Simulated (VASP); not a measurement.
Wanted: the native input for a VASP 6.6.1 run.

```yaml
Task: single point
Functional: PBEsol
Potentials_or_basis: VASP PAW PBE potentials, release 64 (Si, C)
Cutoff: 520 eV
k_mesh: 1 × 1 × 1, shifted
Occupations: fermi-dirac, width 0.05 eV
Spin: no spin polarisation
Dipole_correction: no
Mended: yes
Further_INCAR_settings: LREAL = Auto; ALGO = Normal; EDIFF = 1e-06; NBANDS = 243; ISYM = -1
```

The structure of Si47C48 (a cell with a defect) lies in POSCAR:

```
Si47C48
1.0
    9.2342040000      0.0000000000      0.0000000000
    0.0000000000     10.6627400000      0.0000000000
    0.0000000000      0.0000000000     10.0759470000
Si C
47 48
Direct
    0.9996340000      0.9993310000      0.5000920000
    0.3336430000      0.0000400000      0.4996380000
    0.1669970000      0.2498970000      0.5001230000
    0.0028170000      0.5029440000      0.5019600000
    0.6679490000      0.9997590000      0.5001420000
    0.4999100000      0.2500380000      0.4998810000
    0.1660380000      0.7491320000      0.5020930000
    0.8337090000      0.2500100000      0.4993840000
    0.6656660000      0.5025150000      0.5011510000
    0.5021340000      0.7496160000      0.5020430000
    0.8340440000      0.7506280000      0.5000730000
    0.0002630000      0.1667670000      0.2494160000
    0.3334470000      0.1669480000      0.2488960000
    0.1657680000      0.4160470000      0.2499280000
    0.0003760000      0.6666110000      0.2498480000
    0.6666430000      0.1671920000      0.2494380000
    0.5017610000      0.4162420000      0.2491620000
    0.3340920000      0.6653240000      0.2511280000
    0.1672390000      0.9163200000      0.2500090000
    0.8335330000      0.4170430000      0.2492060000
    0.6672320000      0.6667340000      0.2494920000
    0.5002530000      0.9165630000      0.2499170000
    0.8337260000      0.9169730000      0.2498300000
    0.1667010000      0.0838520000      0.7496810000
    0.0000860000      0.3343390000      0.7494320000
    0.5002080000      0.0839770000      0.7495560000
    0.3332110000      0.3340380000      0.7464270000
    0.1655090000      0.5854170000      0.7493080000
    0.9996250000      0.8346550000      0.7506930000
    0.8336150000      0.0844770000      0.7499000000
    0.6666620000      0.3342350000      0.7492430000
    0.5008300000      0.5853650000      0.7484650000
    0.3335010000      0.8343500000      0.7501980000
    0.8333690000      0.5847010000      0.7502270000
    0.6675810000      0.8347540000      0.7506790000
    0.0002220000      0.0005600000      0.9999430000
    0.3336060000      0.0005040000      0.9997870000
    0.1666740000      0.2501650000      0.9986930000
    0.9995760000      0.5007420000      0.9992570000
    0.6669790000      0.0006780000      0.9999150000
    0.5002060000      0.2502490000      0.9983920000
    0.3333030000      0.5004300000      0.9986760000
    0.1668030000      0.7506380000      0.0000740000
    0.8335130000      0.2506290000      0.9994570000
    0.6673840000      0.5007400000      0.9990510000
    0.5003890000      0.7507250000      0.9998700000
    0.8336510000      0.7505850000      0.0002280000
    0.0004890000      0.0000190000      0.1871850000
    0.3337070000      0.9998710000      0.1872400000
    0.1670440000      0.2495450000      0.1855500000
    0.9997300000      0.5007260000      0.1857810000
    0.6669760000      0.0001870000      0.1872160000
    0.4998780000      0.2495810000      0.1852540000
    0.3335560000      0.4990980000      0.1881110000
    0.1672040000      0.7496530000      0.1876430000
    0.8335400000      0.2502610000      0.1868170000
    0.6675600000      0.5007680000      0.1857510000
    0.5005350000      0.7497680000      0.1873070000
    0.8339120000      0.7503530000      0.1874060000
    0.9998220000      0.0007240000      0.6873850000
    0.3334580000      0.0006500000      0.6870260000
    0.1662470000      0.2502440000      0.6870250000
    0.9994310000      0.5013060000      0.6881130000
    0.6671780000      0.0009610000      0.6873150000
    0.5001800000      0.2505040000      0.6867620000
    0.3328250000      0.5032860000      0.7029860000
    0.1659470000      0.7517700000      0.6885400000
    0.8333100000      0.2509680000      0.6867790000
    0.6671660000      0.5012440000      0.6877040000
    0.5011540000      0.7520100000      0.6885310000
    0.8334580000      0.7511090000      0.6874940000
    0.9993210000      0.1648000000      0.4375200000
    0.3334470000      0.1667840000      0.4371260000
    0.1488720000      0.4090380000      0.4325550000
    0.0000930000      0.6675930000      0.4380580000
    0.6674380000      0.1659510000      0.4374370000
    0.5209440000      0.4084810000      0.4307120000
    0.3345050000      0.6815560000      0.4354870000
    0.1669550000      0.9167940000      0.4380920000
    0.8349170000      0.4168410000      0.4370410000
    0.6680320000      0.6676620000      0.4376800000
    0.5010730000      0.9176560000      0.4380090000
    0.8337670000      0.9162190000      0.4377990000
    0.1668770000      0.0834420000      0.9374080000
    0.0000370000      0.3339930000      0.9373080000
    0.5003080000      0.0834680000      0.9372480000
    0.3334150000      0.3337010000      0.9368590000
    0.1662230000      0.5844310000      0.9387970000
    0.0000430000      0.8340880000      0.9383400000
    0.8336200000      0.0839660000      0.9378100000
    0.6669280000      0.3339800000      0.9371420000
    0.5004980000      0.5841690000      0.9388310000
    0.3335740000      0.8338350000      0.9381370000
    0.8335460000      0.5843890000      0.9373230000
    0.6671880000      0.8341440000      0.9383380000
```

One way to write it, as run:

INCAR

```
SYSTEM = Si47C48
PREC     = Accurate       ! precision mode
ENCUT    = 520            ! plane-wave cutoff, eV
EDIFF    = 1E-6           ! SCF threshold, eV
ISMEAR   = -1             ! smearing method
SIGMA    = 0.05           ! smearing width, eV
LREAL    = Auto         
LASPH    = .True.         ! aspherical terms in the spheres
NELM     = 120            ! most SCF steps
ALGO     = Normal         ! electronic algorithm
ISIF     = 2              ! what is computed and relaxed
LWAVE    = .False.        ! write WAVECAR
LCHARG   = .False.        ! write CHGCAR
GGA      = PS             ! functional
ISYM     = -1           
NBANDS   = 243            ! bands
GGA_COMPAT= .False.
```

KPOINTS

```
explicit points
1
Reciprocal
  0.25000000   0.25000000   0.25000000 1
```

Potentials or basis: VASP PAW PBE potentials, release 64 (Si, C).

Command:

```sh
$ cat potpaw_PBE.64/Si/POTCAR potpaw_PBE.64/C/POTCAR > POTCAR
$ mpirun -np 1 vasp_std > vasp.out
```

Results of the run:

```yaml
Pressure: 0.9 GPa
Largest_force: 0.163 eV/Å
```

Caveat: the PAW data sets were made with another functional, which shifts forces and pressure a little.

Run time: 8.6 min on 1 thread of Intel(R) Xeon(R) Platinum 8375C CPU @ 2.90GHz (Ice Lake), on a shared host, peak memory 0.89 GiB.
